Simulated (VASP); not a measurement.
A run of VASP 6.6.1 is set up as follows.

INCAR

```
ALGO     = Normal         # electronic algorithm
EDIFF    = 1E-6           # SCF threshold, eV
ENCUT    = 500            # plane-wave cutoff, eV
GGA_COMPAT= F            
ISIF     = 2              # what is computed and relaxed
ISMEAR   = 0              # smearing method
LASPH    = T              # aspherical terms in the spheres
LCHARG   = F              # write CHGCAR
LREAL    = F              # projectors in reciprocal space
LWAVE    = F              # write WAVECAR
NBANDS   = 16             # bands
NELM     = 120            # most SCF steps
PREC     = Accurate       # precision mode
SIGMA    = 0.02           # smearing width, eV
```

KPOINTS

```
k-points
0
Gamma
  8 8 8
```

POSCAR

```
ZnSe
1.0
    0.0000000000      2.9150000000      2.9150000000
    2.9150000000      0.0000000000      2.9150000000
    2.9150000000      2.9150000000      0.0000000000
Zn Se
1 1
Direct
    0.0000000000      0.0000000000      0.0000000000
    0.2500000000      0.2500000000      0.2500000000
```

Potentials or basis: VASP PAW LDA potentials, release 64 (Zn, Se).

The run is started by

```bash
$ cat potpaw_LDA.64/Zn/POTCAR potpaw_LDA.64/Se/POTCAR > POTCAR
$ mpirun -np 1 vasp_std > vasp.out
```

(1) Estimate the pressure.

(2) Estimate the band gap on the k mesh.

Results:

(1) -7.0 GPa.

(2) 0.74 eV.

Caveat: the cell stands under tension; semilocal functionals underestimate gaps, and a narrow one can read as zero.

Timing: the LDA single point behind this (2 atoms in its input) took 51 s of wall time on one MPI rank of Intel Xeon 8481C. The host was shared, so the time is rough.
